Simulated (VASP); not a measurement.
# AgCl (Pm-3m) in VASP: further runs

AgCl is run at these levels: HSE06, LDA; tasks: relaxation of cell and atoms, single point.

Everything below comes from runs of VASP 6.6.1. Logs are shortened: lines on timing, memory, paths and dates and some standing lists are left out, and cuts for length are marked.

## 1. The cell of the first run

The structure is cubic, space group Pm-3m (No. 221). Conventional cell: a = 3.396 Å, b = 3.396 Å, c = 3.396 Å, α = 90.00°, β = 90.00°, γ = 90.00°. Ag (site symmetry m-3m) has 8 Cl at 2.94 Å and 6 Ag at 3.40 Å within 3.9 Å. Cl (site symmetry m-3m) has 8 Ag at 2.94 Å and 6 Cl at 3.40 Å within 3.9 Å.

## 2. Relaxation of cell and atoms, HSE06

File POSCAR:

```
AgCl
1.0
    3.3955880235      0.0000000000      0.0000000000
    0.0000000000      3.3955880235      0.0000000000
    0.0000000000      0.0000000000      3.3955880235
Ag Cl
1 1
Direct
    0.0000000000      0.0000000000      0.0000000000
    0.5000000000      0.5000000000      0.5000000000
```

File INCAR.step1:

```
SYSTEM = AgCl
PREC = Accurate
ENCUT = 600
EDIFF = 1E-5
ISMEAR = -1
SIGMA = 0.02
LREAL = .False.
LASPH = .True.
NELM = 80
ALGO = Normal
LWAVE = .True.
LCHARG = .False.
GGA = PE
NBANDS = 16
```

File INCAR.step2:

```
SYSTEM = AgCl
PREC = Accurate
ENCUT = 600
EDIFF = 1E-6
ISMEAR = -1
SIGMA = 0.02
LREAL = .False.
LASPH = .True.
NELM = 80
ALGO = Normal
ISIF = 3
LWAVE = .False.
LCHARG = .False.
GGA = PE
LHFCALC = .True.
HFSCREEN = 0.2079
PRECFOCK = Normal
IBRION = 2
NSW = 80
EDIFFG = -0.005
ISTART = 1
```

File KPOINTS:

```
Automatic mesh
0
Gamma
  4 4 4
  0 0 0
```

Potentials or basis: VASP PAW PBE potentials, release 64 (Ag, Cl).

Run with:

```console
$ cat potpaw_PBE.64/Ag/POTCAR potpaw_PBE.64/Cl/POTCAR > POTCAR
$ cp INCAR.step1 INCAR
$ mpirun -np 1 vasp_std > vasp.out
$ cp INCAR.step2 INCAR
$ mpirun -np 1 vasp_std > vasp.out
```

OUTCAR:

```text
SYSTEM = AgCl
   PREC = Accurate
   ENCUT = 600
   EDIFF = 1E-6
   ISMEAR = -1
   LREAL = .False.
   LASPH = .True.
   NELM = 80
   ISIF = 3
   GGA = PE
   LHFCALC = .True.
   HFSCREEN = 0.2079
   PRECFOCK = Normal
   IBRION = 2
   NSW = 80
   EDIFFG = -0.005
   ISTART = 1

 ion  position               nearest neighbor table
   1  0.000  0.000  0.000-   2 2.94   2 2.94   2 2.94   2 2.94   2 2.94   2 2.94   2 2.94   2 2.94

   2  0.500  0.500  0.500-   1 2.94   1 2.94   1 2.94   1 2.94   1 2.94   1 2.94   1 2.94   1 2.94

  LATTYP: Found a simple cubic cell.
 ALAT       =     3.3955880235

  Lattice vectors:

 A1 = (   3.3955880235,   0.0000000000,   0.0000000000)
 A2 = (   0.0000000000,   3.3955880235,   0.0000000000)
 A3 = (   0.0000000000,   0.0000000000,   3.3955880235)

Analysis of symmetry for initial positions (statically):
=====================================================================
 Subroutine PRICEL returns:
 Original cell was already a primitive cell.

 Routine SETGRP: Setting up the symmetry group for a
 simple cubic supercell.

 Subroutine GETGRP returns: Found 48 space group operations
 (whereof 48 operations were pure point group operations)
 out of a pool of 48 trial point group operations.

The static configuration has the point symmetry O_h .

Analysis of symmetry for dynamics (positions and initial velocities):
=====================================================================
 Subroutine PRICEL returns:
 Original cell was already a primitive cell.

 Routine SETGRP: Setting up the symmetry group for a
 simple cubic supercell.

 Subroutine GETGRP returns: Found 48 space group operations
 (whereof 48 operations were pure point group operations)
 out of a pool of 48 trial point group operations.

The dynamic configuration has the point symmetry O_h .

 Subroutine INISYM returns: Found 48 space group operations
 (whereof 48 operations are pure point group operations),
 and found     1 'primitive' translations

----------------------------------------------------------------------------------------

                                     Primitive cell

  volume of cell :      39.1512

[... 69 lines left out ...]
   LSORBIT =      F    spin-orbit coupling
   LASPH  =      T    aspherical Exc in radial PAW
   ENCUT  =  600.0 eV  44.10 Ry    6.64 a.u.   6.78  6.78  6.78*2*pi/ulx,y,z
   NELM   =     80;   NELMIN=  2; NELMDL=  0     # of ELM steps
   EDIFF  = 0.1E-05   stopping-criterion for ELM
   LREAL  =      F    real-space projection
   EDIFFG = -.5E-02   stopping-criterion for IOM
   NSW    =     80    number of steps for IOM
   IBRION =      2    ionic relax: 0-MD 1-quasi-New 2-CG
   NFREE  =      1    steps in history (QN), initial steepest desc. (CG)
   ISIF   =      3    stress and relaxation
   ISYM   =      3    0-nonsym 1-usesym 2-fastsym
   POTIM  = 0.5000    time-step for ionic-motion
   TEBEG  =    0.0;   TEEND  =   0.0 temperature during run
   PSTRESS=    0.0 pullay stress
   NELECT =      18.0000    total number of electrons
   NUPDOWN=      -1.0000    fix difference up-down
   EMIN   =  10.00;   EMAX   =-10.00  energy-range for DOS
   EFERMI =   0.00;   METHOD = LEGACY
   ISMEAR =    -1;   SIGMA  =   0.02  broadening in eV -4-tet -1-fermi 0-gaus
   EFERMI_NEDOS =   21; number of points for ismear=-14 and -15
   IALGO  =     38    algorithm
   IMIX   =      1    mixing-type and parameters
     AMIX     =   0.40;   BMIX     =  1.00
     AMIX_MAG =   1.60;   BMIX_MAG =  1.00
  volume/ion in A,a.u.               =      19.58       132.10
  Fermi-wavevector in a.u.,A,eV,Ry     =   1.263525  2.387717 21.721656  1.596497
  Thomas-Fermi vector in A             =   2.396878
   LORBIT       =      0    0 simple, 1 ext, 2 COOP (PROOUT), +10 PAW based schemes
   GGA     = PE    functional components
   LHFCALC =     T    Hartree Fock is set to
   PRECFOCK=normal    Normal, Fast or Accurate (Low or Medium for compatibility)
   ENCUT4O =  -1.0   cutoff for four orbital integrals eV
   NKREDX  =     1    reduce k-point grid by
   NKREDY  =     1    reduce k-point grid by
   NKREDZ  =     1    reduce k-point grid by
   AEXX    =    0.2500 exact exchange contribution
   HFSCREEN=    0.2079 screening length (either q_TF or 0.3 A-1)
   HFSCREENC=   0.2079 screening length for correlation (either q_TF or 0.3 A-1)
   ENCUTFOCK=  -1.0 apply spherical cutoff to Coloumb kernel
   IVDW    =     0    specifies the selected vdW correction
   LEPSILON=     F    determine dielectric tensor
   LRPA    =     F    only Hartree local field effects (RPA)
 conjugate gradient relaxation of ions
 non-spin polarized calculation
  energy-cutoff  :      600.00
  volume of cell :       39.15
 maximum number of plane-waves:      1328
 NGX is ok and might be reduce to    28

--------------------------------------- Ionic step        1  -------------------------------------------

 number of electron      18.0000002 magnetization

 Free energy of the ion-electron system (eV)
  ---------------------------------------------------
  ext. energy  EPLUGINS =         0.00000000
  ---------------------------------------------------
  free energy    TOTEN  =        -6.32823560 eV

  energy without entropy =       -6.32823560  energy(sigma->0) =       -6.32823560

------------------------ aborting loop because EDIFF is reached ----------------------------------------

  FORCE on cell =-STRESS in cart. coord.  units (eV):
  Direction    XX          YY          ZZ          XY          YZ          ZX
  --------------------------------------------------------------------------------------
  -------------------------------------------------------------------------------------
  Total        0.3224849      0.3224849      0.3224849     -0.0000000     -0.0000000      0.0000000
  in kB       13.1969927     13.1969927     13.1969927     -0.0000000     -0.0000000      0.0000000
  external PRESSURE =      13.1969927 kB  Pullay stress =       0.0000000 kB
[... 59 lines left out ...]
--------------------------------------- Ionic step        3  -------------------------------------------

 number of electron      18.0000003 magnetization

 Free energy of the ion-electron system (eV)
  ---------------------------------------------------
  ext. energy  EPLUGINS =         0.00000000
  ---------------------------------------------------
  free energy    TOTEN  =        -6.33256092 eV

  energy without entropy =       -6.33256092  energy(sigma->0) =       -6.33256092

 E-fermi :   3.5368     XC(G=0):  -8.5638

 val. band max:        3.0288954291   @ k =   0.5000   0.0000   0.0000
 cond. band min:       5.0232244831   @ k =   0.0000   0.0000   0.0000
 fundamental gap:      1.9943290540
 Fermi energy:         3.5368366366

 k-point     1 :       0.0000    0.0000    0.0000
  band No.  band energies     occupation
      1     -12.7756      2.00000
      2      -0.2385      2.00000
      3      -0.2385      2.00000
      4       0.6901      2.00000
      5       0.6901      2.00000
      6       0.6901      2.00000
      7       1.5513      2.00000
      8       1.5513      2.00000
      9       1.5513      2.00000
     10       5.0232      0.00000
     11      13.8802      0.00000
     12      13.8802      0.00000
     13      18.6884      0.00000
[... 171 lines left out ...]
  FREE ENERGIE OF THE ION-ELECTRON SYSTEM (eV)
  ---------------------------------------------------
  free  energy   TOTEN  =        -6.3325609223 eV

  energy  without entropy=       -6.3325609223  energy(sigma->0) =       -6.33256092

 reached required accuracy - stopping structural energy minimisation
```

Run time: 18 min. Hardware: 1 thread of Intel Xeon Platinum 8259CL at 2.50GHz (Skylake/Cascade Lake), shared host; peak memory 0.28 GiB.

Results:

```
Free energy                           : -6.3326 eV
Relaxed volume                        : 20.10 Å³/atom
Relaxed cell                          : a = 3.426 Å, b = 3.426 Å, c = 3.426 Å, α = 90.00°, β = 90.00°, γ = 90.00°
Space group after relaxing (to 0.1 Å) : Pm-3m (No. 221)
Energy gained by relaxing             : 2.2 meV/atom
Ionic steps                           : 3
Pressure after relaxing               : 0.0 GPa
Band gap on the k mesh                : 1.99 eV (least direct gap 3.47 eV)
```

The path:
```csv
step,energy change (eV),largest force (eV/Å),pressure (GPa),volume (Å³)
1,0.0000,0.0000,1.32,39.15
2,-0.0043,0.0000,0.16,40.07
3,-0.0043,0.0000,0.01,40.20
```

Final structure:
```xyz
2
Lattice="3.4256 0.0000 0.0000 0.0000 3.4256 0.0000 0.0000 0.0000 3.4256" Properties=species:S:1:pos:R:3 pbc="T T T"
Ag    0.0000    0.0000    0.0000
Cl    1.7128    1.7128    1.7128
```

Caveat: the k points lie up to 0.46 Å⁻¹ apart in the final cell; the structure was generated, so it needn't be the stable form of AgCl; the PAW data sets were made with another functional, which shifts forces and pressure a little. A k mesh can miss the band edges.

## 3. Single point, LDA

This run uses another cell than the first one, of 17.60 Å³/atom.

File INCAR:

```
PREC = Accurate
ENCUT = 520
EDIFF = 1E-7
ISMEAR = -1
SIGMA = 0.02
LREAL = False
LASPH = True
NELM = 60
ALGO = Normal
ISIF = 2
LWAVE = False
LCHARG = True
GGA = CA
LELF = True
LVHAR = True
NBANDS = 16
```

File KPOINTS:

```
regular mesh
0
Gamma
  6 6 6
```

File POSCAR:

```
AgCl
1.0
    3.2775390717      0.0000000000      0.0000000000
    0.0000000000      3.2775390717      0.0000000000
    0.0000000000      0.0000000000      3.2775390717
Ag Cl
1 1
Direct
    0.0000000000      0.0000000000      0.0000000000
    0.5000000000      0.5000000000      0.5000000000
```

Potentials or basis: VASP PAW LDA potentials, release 64 (Ag, Cl).

Run with:

```console
$ cat potpaw_LDA.64/Ag/POTCAR potpaw_LDA.64/Cl/POTCAR > POTCAR
$ mpirun -np 1 vasp_std > vasp.out
```

It took 10 s on 1 thread of AMD EPYC 9755, shared host; peak memory 0.1 GiB.

It converged, with:

```yaml
Free_energy: -6.5384 eV
Pressure: 0.0 GPa
Band_gap_on_the_k_mesh: 0.40 eV (least direct gap 2.39 eV)
```

Levels at points of the mesh, in eV from the valence-band top:
```tsv
k point	band 5	band 6	band 7	band 8	band 9	band 10	band 11	band 12	band 13	band 14
(0.00, 0.00, 0.00)	-2.23	-2.23	-1.99	-1.99	-1.99	0.40	9.11	9.11	14.44	14.44
(0.50, 0.00, 0.00)	-3.29	-2.15	-1.74	0.00	0.00	4.71	6.01	8.71	9.76	9.76
(0.50, 0.50, 0.00)	-2.63	-2.63	-2.55	-1.81	-1.18	2.44	9.24	9.24	10.59	13.90
(0.50, 0.50, 0.50)	-1.78	-1.78	-0.19	-0.19	-0.19	4.04	4.04	4.04	7.14	18.63
```

Caveat: the structure was generated, so it needn't be the stable form of AgCl; semilocal functionals underestimate gaps, and a narrow one can read as zero. A k mesh can miss the band edges.
